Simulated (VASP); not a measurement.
# Cu (Fm-3m) in VASP: single point with PBEsol+D4

Aim: the single point of Cu with PBEsol+D4.

All numbers are computed with VASP 6.6.1; they aren't measurements. Logs are shortened: lines on timing, memory, paths and dates and some standing lists are left out, and cuts for length are marked.

**1. The cell of the first run**

It takes space group Fm-3m (No. 225, cubic). Conventional cell: a = 3.534 Å, b = 3.534 Å, c = 3.534 Å, α = 90.00°, β = 90.00°, γ = 90.00°. Cu (site symmetry m-3m) has 12 Cu at 2.50 Å within 3.3 Å.

**2. Single point, PBEsol+D4**

File INCAR:

```
SYSTEM = Cu
PREC     = Accurate       ! precision mode
ENCUT    = 600            ! plane-wave cutoff, eV
EDIFF    = 1E-6           ! SCF threshold, eV
ISMEAR   = 0              ! smearing method
SIGMA    = 0.1            ! smearing width, eV
LREAL    = .False.        ! projectors in reciprocal space
LASPH    = .True.         ! aspherical terms in the spheres
NELM     = 120            ! most SCF steps
ALGO     = Normal         ! electronic algorithm
ISIF     = 2              ! what is computed and relaxed
LWAVE    = .False.        ! write WAVECAR
LCHARG   = .False.        ! write CHGCAR
GGA      = PS             ! functional
IVDW     = 13             ! dispersion correction
NBANDS   = 12             ! bands
GGA_COMPAT= .False.
```

File KPOINTS:

```
regular mesh
0
Gamma
  20 20 20
  0 0 0
```

File POSCAR:

```
Cu
1.0
    0.0000000000      1.7668828398      1.7668828398
    1.7668828398      0.0000000000      1.7668828398
    1.7668828398      1.7668828398      0.0000000000
Cu
1
Direct
    0.0000000000      0.0000000000      0.0000000000
```

Potentials or basis: VASP PAW PBE potentials, release 64 (Cu).

Run with:

```sh
cat potpaw_PBE.64/Cu/POTCAR > POTCAR
mpirun -np 1 vasp_std > vasp.out
```

OUTCAR:

```text
SYSTEM = Cu
   PREC = Accurate
   ENCUT = 600
   EDIFF = 1E-6
   ISMEAR = 0
   LREAL = .False.
   LASPH = .True.
   NELM = 120
   ISIF = 2
   GGA = PS
   IVDW = 13

 ion  position               nearest neighbor table
   1  0.000  0.000  0.000-

  LATTYP: Found a face centered cubic cell.
 ALAT       =     3.5337656796

  Lattice vectors:

 A1 = (   0.0000000000,   1.7668828398,   1.7668828398)
 A2 = (   1.7668828398,   0.0000000000,   1.7668828398)
 A3 = (   1.7668828398,   1.7668828398,   0.0000000000)

Analysis of symmetry for initial positions (statically):
=====================================================================
 Subroutine PRICEL returns:
 Original cell was already a primitive cell.

 Routine SETGRP: Setting up the symmetry group for a
 face centered cubic supercell.

 Subroutine GETGRP returns: Found 48 space group operations
 (whereof 48 operations were pure point group operations)
 out of a pool of 48 trial point group operations.

The static configuration has the point symmetry O_h .

Analysis of symmetry for dynamics (positions and initial velocities):
=====================================================================
 Subroutine PRICEL returns:
 Original cell was already a primitive cell.

 Routine SETGRP: Setting up the symmetry group for a
 face centered cubic supercell.

 Subroutine GETGRP returns: Found 48 space group operations
 (whereof 48 operations were pure point group operations)
 out of a pool of 48 trial point group operations.

The dynamic configuration has the point symmetry O_h .

 Subroutine INISYM returns: Found 48 space group operations
 (whereof 48 operations are pure point group operations),
 and found     1 'primitive' translations

----------------------------------------------------------------------------------------

                                     Primitive cell

  volume of cell :      11.0320

  direct lattice vectors                    reciprocal lattice vectors
     0.000000000  1.766882840  1.766882840    -0.282984241  0.282984241  0.282984241
     1.766882840  0.000000000  1.766882840     0.282984241 -0.282984241  0.282984241
     1.766882840  1.766882840  0.000000000     0.282984241  0.282984241 -0.282984241

  length of vectors
     2.498749675  2.498749675  2.498749675     0.490143084  0.490143084  0.490143084

  position of ions in fractional coordinates (direct lattice)
     0.000000000  0.000000000  0.000000000

  ion indices of the primitive-cell ions
   primitive index   ion index
                 1           1

----------------------------------------------------------------------------------------

 KPOINTS: regular mesh

Automatic generation of k-mesh.
 Grid dimensions read from file:
 generate k-points for:   20   20   20

 Generating k-lattice:

  Cartesian coordinates                     Fractional coordinates (reciprocal lattice)
    -0.014149212  0.014149212  0.014149212     0.050000000  0.000000000  0.000000000
     0.014149212 -0.014149212  0.014149212     0.000000000  0.050000000  0.000000000
     0.014149212  0.014149212 -0.014149212     0.000000000  0.000000000  0.050000000

  Length of vectors
     0.024507154  0.024507154  0.024507154

  Shift w.r.t. Gamma in fractional coordinates (k-lattice)
     0.000000000  0.000000000  0.000000000

 Subroutine IBZKPT returns following result:
 ===========================================

 Found    256 irreducible k-points:

 Following reciprocal coordinates:
            Coordinates               Weight
  0.000000  0.000000  0.000000      1.000000
  0.050000  0.000000  0.000000      8.000000
  0.100000  0.000000  0.000000      8.000000
  0.150000  0.000000  0.000000      8.000000
  0.200000  0.000000  0.000000      8.000000
  0.250000  0.000000  0.000000      8.000000
[... 16 lines left out ...]
 -0.400000  0.050000  0.000000     24.000000
 -0.350000  0.050000  0.000000     24.000000
 [... further k-points ...]
   k-points           NKPTS =    256   k-points in BZ     NKDIM =    256   number of bands    NBANDS=     12
   number of dos      NEDOS =    301   number of ions     NIONS =      1
   total plane-waves  NPLWV =   8000
   dimension x,y,z NGX =    20 NGY =   20 NGZ =   20
   dimension x,y,z NGXF=    40 NGYF=   40 NGZF=   40
   ions per type =               1
   NGX,Y,Z   is equivalent  to a cutoff of  13.31, 13.31, 13.31 a.u.
   NGXF,Y,Z  is equivalent  to a cutoff of  26.61, 26.61, 26.61 a.u.
 SYSTEM =  Cu
   PREC   = accura    normal or accurate (medium, high low for compatibility)
   ISTART =      0    job   : 0-new  1-cont  2-samecut
   ICHARG =      2    charge: 1-file 2-atom 10-const
   ISPIN  =      1    spin polarized calculation?
   LNONCOLLINEAR =      F non collinear calculations
   LSORBIT =      F    spin-orbit coupling
   LASPH  =      T    aspherical Exc in radial PAW
   ENCUT  =  600.0 eV  44.10 Ry    6.64 a.u.   4.99  4.99  4.99*2*pi/ulx,y,z
   NELM   =    120;   NELMIN=  2; NELMDL= -5     # of ELM steps
   EDIFF  = 0.1E-05   stopping-criterion for ELM
   LREAL  =      F    real-space projection
   EDIFFG = 0.1E-04   stopping-criterion for IOM
   NSW    =      0    number of steps for IOM
   IBRION =     -1    ionic relax: 0-MD 1-quasi-New 2-CG
   NFREE  =      0    steps in history (QN), initial steepest desc. (CG)
   ISIF   =      2    stress and relaxation
   ISYM   =      2    0-nonsym 1-usesym 2-fastsym
   POTIM  = 0.5000    time-step for ionic-motion
   TEBEG  =    0.0;   TEEND  =   0.0 temperature during run
   PSTRESS=    0.0 pullay stress
   NELECT =      11.0000    total number of electrons
   NUPDOWN=      -1.0000    fix difference up-down
   EMIN   =  10.00;   EMAX   =-10.00  energy-range for DOS
   EFERMI =   0.00;   METHOD = LEGACY
   ISMEAR =     0;   SIGMA  =   0.10  broadening in eV -4-tet -1-fermi 0-gaus
   EFERMI_NEDOS =   21; number of points for ismear=-14 and -15
   IALGO  =     38    algorithm
   IMIX   =      4    mixing-type and parameters
     AMIX     =   0.40;   BMIX     =  1.00
     AMIX_MAG =   1.60;   BMIX_MAG =  1.00
  volume/ion in A,a.u.               =      11.03        74.45
  Fermi-wavevector in a.u.,A,eV,Ry     =   1.635515  3.090676 36.394369  2.674911
  Thomas-Fermi vector in A             =   2.726975
   LORBIT       =      0    0 simple, 1 ext, 2 COOP (PROOUT), +10 PAW based schemes
   GGA     = PS    functional components
   LHFCALC =     F    Hartree Fock is set to
   AEXX    =    0.0000 exact exchange contribution
   IVDW    =    13    specifies the selected vdW correction
   LEPSILON=     F    determine dielectric tensor
   LRPA    =     F    only Hartree local field effects (RPA)
 non-spin polarized calculation
 Gauss-broadening in eV      SIGMA  =   0.10
  energy-cutoff  :      600.00
  volume of cell :       11.03
 maximum number of plane-waves:       380
   NGX =  9   NGY =  9   NGZ =  9

 number of electron      11.0000006 magnetization

 Free energy of the ion-electron system (eV)
  ---------------------------------------------------
  ext. energy  EPLUGINS =         0.00000000
  ---------------------------------------------------
  free energy    TOTEN  =        -4.30472475 eV

  energy without entropy =       -4.30344600  energy(sigma->0) =       -4.30408538

 E-fermi :   8.2433     XC(G=0): -13.3107

 val. band max:        8.1894265868   @ k =   0.4500   0.3000   0.0000
 cond. band min:       8.2517219195   @ k =  -0.4500   0.1000   0.0000
 fundamental gap:      0.0622953327
 Fermi energy:         8.2433026628

 k-point     1 :       0.0000    0.0000    0.0000
  band No.  band energies     occupation
      1      -1.6491      2.00000
      2       5.0298      2.00000
      3       5.0298      2.00000
      4       5.0298      2.00000
      5       5.9547      2.00000
      6       5.9547      2.00000
      7      31.3991      0.00000
      8      34.5507      0.00000
      9      34.5507      0.00000
     10      34.5507      0.00000
     11      37.1019      0.00000
     12      37.1019      0.00000

 k-point     2 :       0.0500    0.0000    0.0000
  band No.  band energies     occupation
      1      -1.5533      2.00000
      2       5.0077      2.00000
      3       5.0492      2.00000
      4       5.0492      2.00000
      5       5.9467      2.00000
      6       5.9467      2.00000
      7      30.9673      0.00000
      8      33.2134      0.00000
      9      34.2409      0.00000
     10      34.2409      0.00000
     11      37.5401      0.00000
     12      37.5401      0.00000

 k-point     3 :       0.1000    0.0000    0.0000
  band No.  band energies     occupation
      1      -1.2686      2.00000
      2       4.9463      2.00000
      3       5.1011      2.00000
      4       5.1011      2.00000
      5       5.9286      2.00000
      6       5.9286      2.00000
      7      29.0762      0.00000
      8      32.3485      0.00000
      9      33.6403      0.00000
     10      33.6403      0.00000
     11      38.4844      0.00000
     12      38.4845      0.00000
[... 286 lines left out ...]
 k-point    23 :      -0.4000    0.0500    0.0000
  band No.  band energies     occupation
      1       2.6694      2.00000
      2       5.0029      2.00000
      3       5.0554      2.00000
      4       5.7634      2.00000
      5       6.4456      2.00000
      6       6.9086      2.00000
      7      14.0481      0.00000
      8      28.8389      0.00000
      9      30.8199      0.00000
     10      31.7610      0.00000
     11      34.6251      0.00000
     12      36.0689      0.00000

 k-point    24 :      -0.3500    0.0500    0.0000
  band No.  band energies     occupation
      1       2.3131      2.00000
      2       5.0594      2.00000
      3       5.1046      2.00000
      4       5.2039      2.00000
      5       6.3013      2.00000
      6       6.6055      2.00000
      7      15.9436      0.00000
      8      28.8108      0.00000
      9      31.1979      0.00000
     10      32.5334      0.00000
     11      34.6916      0.00000
     12      36.5461      0.00000

 [... further k-points ...]

------------------------ aborting loop because EDIFF is reached ----------------------------------------

  DFT-D4 for vdW energy calculation

  Edisp (eV):   -0.34459

  FORCE on cell =-STRESS in cart. coord.  units (eV):
  Direction    XX          YY          ZZ          XY          YZ          ZX
  --------------------------------------------------------------------------------------
  -------------------------------------------------------------------------------------
  Total       0.06005     0.06005     0.06005    -0.00000     0.00000    -0.00000
  in kB       8.72065     8.72065     8.72065    -0.00000     0.00000    -0.00000
  external pressure =        8.72 kB  Pullay stress =        0.00 kB

 VOLUME and BASIS-vectors are now :
 -----------------------------------------------------------------------------
  energy-cutoff  :      600.00
  volume of cell :       11.03
      direct lattice vectors                 reciprocal lattice vectors
     0.000000000  1.766882840  1.766882840    -0.282984241  0.282984241  0.282984241
     1.766882840  0.000000000  1.766882840     0.282984241 -0.282984241  0.282984241
     1.766882840  1.766882840  0.000000000     0.282984241  0.282984241 -0.282984241

 POSITION                                       TOTAL-FORCE (eV/Angst)
 -----------------------------------------------------------------------------------
      0.00000      0.00000      0.00000         0.000000      0.000000      0.000000
 -----------------------------------------------------------------------------------
    total drift:                                0.000000      0.000000      0.000000

  FREE ENERGIE OF THE ION-ELECTRON SYSTEM (eV)
  ---------------------------------------------------
  free  energy   TOTEN  =        -4.6493175543 eV

  energy  without entropy=       -4.6480388005  energy(sigma->0) =       -4.64867818
```

It took 19 s on 1 thread of Intel Xeon 8481C, shared host; peak memory 0.16 GiB.

What came out:

```yaml
Free_energy: -4.6493 eV
Pressure: 0.9 GPa
Band_gap_on_the_k_mesh: zero (an odd number of electrons rules out a gap without spin polarisation)
Dispersion_energy_per_atom: -0.345 eV
```

Levels at points of the mesh, in eV from the Fermi level:
```tsv
k point	band 4	band 5	band 6	band 7	band 8	band 9
(0.00, 0.00, 0.00)	-3.21	-2.29	-2.29	23.16	26.31	26.31
(0.50, 0.00, 0.00)	-1.66	-1.66	-1.21	4.12	21.62	23.12
(0.50, 0.50, 0.00)	-1.50	-1.50	1.43	7.62	13.60	13.60
```

Caveat: the PAW data sets were made with another functional, which shifts forces and pressure a little.

The gap in the log of VASP goes by the Fermi energy; the results here count the filled bands.